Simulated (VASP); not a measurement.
# Ni (Fm-3m) in VASP: single point with r2SCAN

Aim: the single point of Ni with r2SCAN.

Everything below comes from runs of VASP 6.6.1. Logs are shortened: lines on timing, memory, paths and dates and some standing lists are left out, and cuts for length are marked.

**1. The cell of the first run**

The structure is cubic, space group Fm-3m (No. 225). The conventional cell has a = 3.519 Å, b = 3.519 Å, c = 3.519 Å, α = 90.00°, β = 90.00°, γ = 90.00°. Within 3.3 Å of Ni (site symmetry m-3m) lie 12 Ni at 2.49 Å.

**2. Single point, r2SCAN, collinear spin, ferromagnetic start**

The input, POSCAR:

```
Ni
1.0
    0.0000000000      1.7597000000      1.7597000000
    1.7597000000      0.0000000000      1.7597000000
    1.7597000000      1.7597000000      0.0000000000
Ni
1
Direct
    0.0000000000      0.0000000000      0.0000000000
```

The input, INCAR.step1:

```
  PREC = Accurate
  ENCUT = 660
  ISMEAR = -1
  SIGMA = 0.1
  LREAL = F
  LASPH = T
  NELM = 200
  ISPIN = 2
  MAGMOM = 2
  LMAXMIX = 4
  NBANDS = 15
  GGA = PE
  ALGO = Normal
  EDIFF = 1E-5
  LWAVE = T
  LCHARG = F
  GGA_COMPAT = F
```

The input, INCAR.step2:

```
  PREC = Accurate
  ENCUT = 660
  EDIFF = 1E-6
  ISMEAR = -1
  SIGMA = 0.1
  LREAL = F
  LASPH = T
  NELM = 200
  ALGO = Normal
  ISIF = 2
  LWAVE = F
  LCHARG = T
  ISPIN = 2
  MAGMOM = 2
  LORBIT = 11
  LMAXMIX = 4
  METAGGA = R2SCAN
  LMIXTAU = T
  LELF = T
  LVHAR = T
  NBANDS = 15
  ISTART = 1
  GGA_COMPAT = F
```

The input, KPOINTS:

```
regular mesh
0
Gamma
  7 7 7
```

Potentials or basis: VASP PAW PBE potentials, release 64 (Ni).

On the command line:

```bash
cat potpaw_PBE.64/Ni/POTCAR > POTCAR
cp INCAR.step1 INCAR
mpirun -np 1 vasp_std > vasp.out
cp INCAR.step2 INCAR
mpirun -np 1 vasp_std > vasp.out
```

OUTCAR:

```text
PREC = Accurate
   ENCUT = 660
   EDIFF = 1E-6
   ISMEAR = -1
   LREAL = F
   LASPH = T
   NELM = 200
   ISIF = 2
   ISPIN = 2
   LORBIT = 11
   METAGGA = R2SCAN
   ISTART = 1

 ion  position               nearest neighbor table
   1  0.000  0.000  0.000-

  LATTYP: Found a face centered cubic cell.
 ALAT       =     3.5194000000

  Lattice vectors:

 A1 = (   0.0000000000,   1.7597000000,   1.7597000000)
 A2 = (   1.7597000000,   0.0000000000,   1.7597000000)
 A3 = (   1.7597000000,   1.7597000000,   0.0000000000)

Analysis of symmetry for initial positions (statically):
=====================================================================
 Subroutine PRICEL returns:
 Original cell was already a primitive cell.

 Routine SETGRP: Setting up the symmetry group for a
 face centered cubic supercell.

 Subroutine GETGRP returns: Found 48 space group operations
 (whereof 48 operations were pure point group operations)
 out of a pool of 48 trial point group operations.

The static configuration has the point symmetry O_h .

Analysis of symmetry for dynamics (positions and initial velocities):
=====================================================================
 Subroutine PRICEL returns:
 Original cell was already a primitive cell.

 Routine SETGRP: Setting up the symmetry group for a
 face centered cubic supercell.

 Subroutine GETGRP returns: Found 48 space group operations
 (whereof 48 operations were pure point group operations)
 out of a pool of 48 trial point group operations.

The dynamic configuration has the point symmetry O_h .

Analysis of structural, dynamic, and magnetic symmetry:
=====================================================================
 Subroutine PRICEL returns:
 Original cell was already a primitive cell.

 Routine SETGRP: Setting up the symmetry group for a
 face centered cubic supercell.

 Subroutine GETGRP returns: Found 48 space group operations
 (whereof 48 operations were pure point group operations)
 out of a pool of 48 trial point group operations.

The overall configuration has the point symmetry O_h .

 Subroutine INISYM returns: Found 48 space group operations
 (whereof 48 operations are pure point group operations),
 and found     1 'primitive' translations

----------------------------------------------------------------------------------------

                                     Primitive cell

  volume of cell :      10.8980

  direct lattice vectors                    reciprocal lattice vectors
     0.000000000  1.759700000  1.759700000    -0.284139342  0.284139342  0.284139342
     1.759700000  0.000000000  1.759700000     0.284139342 -0.284139342  0.284139342
     1.759700000  1.759700000  0.000000000     0.284139342  0.284139342 -0.284139342

  length of vectors
[... 122 lines left out ...]

 E-fermi :   9.2924     XC(G=0): -14.3862

 val. band max:        9.1306064963   @ k =   0.4286   0.4286   0.0000
 cond. band min:       9.4336940331   @ k =   0.4286   0.0000   0.0000
 fundamental gap:      0.3030875369
 Fermi energy:         9.2924409501

 spin component 1

 k-point     1 :       0.0000    0.0000    0.0000
  band No.  band energies     occupation
      1      -0.1171      1.00000
      2       6.2608      1.00000
      3       6.2608      1.00000
      4       6.2608      1.00000
      5       7.5535      1.00000
      6       7.5535      1.00000
      7      33.8152      0.00000
      8      37.9415      0.00000
      9      37.9415      0.00000
     10      37.9415      0.00000
     11      40.5404      0.00000
     12      40.5404      0.00000
     13      40.5404      0.00000
     14      43.9999      0.00000
[... 328 lines left out ...]
      1       5.1191      1.00000
      2       5.3288      1.00000
      3       6.0054      1.00000
      4       7.5233      1.00000
      5       8.0650      1.00000
      6      15.9229      0.00000
      7      16.4150      0.00000
      8      19.7934      0.00000
      9      23.3707      0.00000
     10      36.6966      0.00000
     11      43.2501      0.00000
     12      44.2905      0.00000
     13      48.6041      0.00000
     14      52.6715      0.00000
     15      55.2587      0.00000
 Fermi energy:         9.2924409501

 spin component 2

 k-point     1 :       0.0000    0.0000    0.0000
  band No.  band energies     occupation
      1      -0.3511      1.00000
      2       7.7391      1.00000
      3       7.7391      1.00000
      4       7.7391      1.00000
      5       8.4244      0.99983
      6       8.4244      0.99983
      7      33.5675      0.00000
      8      38.0920      0.00000
      9      38.0920      0.00000
     10      38.0920      0.00000
     11      40.8899      0.00000
     12      40.8899      0.00000
     13      40.8899      0.00000
     14      44.1443      0.00000
[... 329 lines left out ...]
      2       6.4185      1.00000
      3       7.1597      1.00000
      4       8.3656      0.99991
      5       9.7430      0.01092
      6      16.2679      0.00000
      7      16.7054      0.00000
      8      20.1169      0.00000
      9      23.5923      0.00000
     10      36.8949      0.00000
     11      43.4332      0.00000
     12      44.6835      0.00000
     13      49.4826      0.00000
     14      55.5027      0.00000
     15      55.5526      0.00000

------------------------ aborting loop because EDIFF is reached ----------------------------------------

  FORCE on cell =-STRESS in cart. coord.  units (eV):
  Direction    XX          YY          ZZ          XY          YZ          ZX
  --------------------------------------------------------------------------------------
  -------------------------------------------------------------------------------------
  Total       -0.4103324     -0.4103324     -0.4103324      0.0000000      0.0000000      0.0000000
  in kB      -60.3254446    -60.3254446    -60.3254446      0.0000000      0.0000000      0.0000000
  external PRESSURE =     -60.3254446 kB  Pullay stress =       0.0000000 kB

 VOLUME and BASIS-vectors are now :
 -----------------------------------------------------------------------------
  energy-cutoff  :      660.00
  volume of cell :       10.90
      direct lattice vectors                 reciprocal lattice vectors
     0.000000000  1.759700000  1.759700000    -0.284139342  0.284139342  0.284139342
     1.759700000  0.000000000  1.759700000     0.284139342 -0.284139342  0.284139342
     1.759700000  1.759700000  0.000000000     0.284139342  0.284139342 -0.284139342

 POSITION                                       TOTAL-FORCE (eV/Angst)
 -----------------------------------------------------------------------------------
      0.00000      0.00000      0.00000        -0.000000      0.000000      0.000000
 -----------------------------------------------------------------------------------
    total drift:                               -0.000000      0.000000     -0.000000

  FREE ENERGIE OF THE ION-ELECTRON SYSTEM (eV)
  ---------------------------------------------------
  free  energy   TOTEN  =       -11.9617520856 eV

  energy  without entropy=      -11.9303771517  energy(sigma->0) =      -11.94606462

 total charge

# of ion       s       p       d       tot
------------------------------------------
    1        0.516   0.521   8.301   9.339

 magnetization (x)

# of ion       s       p       d       tot
------------------------------------------
    1       -0.006  -0.037   0.894   0.851
```

Run time: 33 s. Hardware: 1 thread of Intel Xeon 8481C, shared host; peak memory 0.16 GiB.

What came out:

```
Free energy                                           : -11.9618 eV
Pressure                                              : -6.0 GPa
Net moment                                            : 0.83 μB per cell
Site moments                                          : Ni +0.85 μB
Valence electrons inside the program's atomic spheres : Ni 9.34
```

Caveat: the k points lie up to 0.44 Å⁻¹ apart; the PAW data sets were made with another functional, which shifts forces and pressure a little.
